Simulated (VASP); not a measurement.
Here is a VASP 6.6.1 calculation.

Contents of INCAR:

```
PREC = Accurate
ENCUT = 520
EDIFF = 1E-7
ISMEAR = 1
SIGMA = 0.1
LREAL = False
LASPH = True
NELM = 120
ALGO = Normal
ISIF = 2
LWAVE = False
LCHARG = False
LDIPOL = True
IDIPOL = 3
DIPOL = 0.5 0.5 0.500
GGA = PE
IBRION = 2
NSW = 80
EDIFFG = -0.01
GGA_COMPAT = False
NELMIN = 4
NELMDL = -8
```

KPOINTS

```
regular mesh
0
Gamma
  12 12 1
```

Contents of POSCAR:

```
CoSi2
1.0
    3.7903269759      0.0000000000      0.0000000000
   -1.8951634376      3.2825194711      0.0000000000
    0.0000000000      0.0000000000     21.7370142252
Si Co
6 3
Direct
    0.0000000000      0.0000000000      0.3220313483
    0.3333330000      0.6666670000      0.3932206631
    0.6666670000      0.3333330000      0.4644053426
    0.0000000000      0.0000000000      0.5355946574
    0.3333330000      0.6666670000      0.6067793369
    0.6666670000      0.3333330000      0.6779686517
    0.6666670000      0.3333330000      0.3576260057
    0.3333330000      0.6666670000      0.5000000000
    0.0000000000      0.0000000000      0.6423739943
```

Potentials or basis: VASP PAW PBE potentials, release 64 (Si, Co).

Run with:

```bash
$ cat potpaw_PBE.64/Si/POTCAR potpaw_PBE.64/Co/POTCAR > POTCAR
$ mpirun -np 1 vasp_std > vasp.out
```

(1) What does it give for the band gap on the k mesh?

(2) Estimate the energy gained by relaxing.

Answers

(1) zero (an odd number of electrons rules out a gap without spin polarisation).

(2) 7.2 meV/atom.

Caveat: the run has no spin polarisation.

Run time: the PBE relaxation behind this (9 atoms in its input) took 23 min (wall time) on one MPI rank of AMD EPYC 7R13. The host was shared with other jobs, which can slow a run.
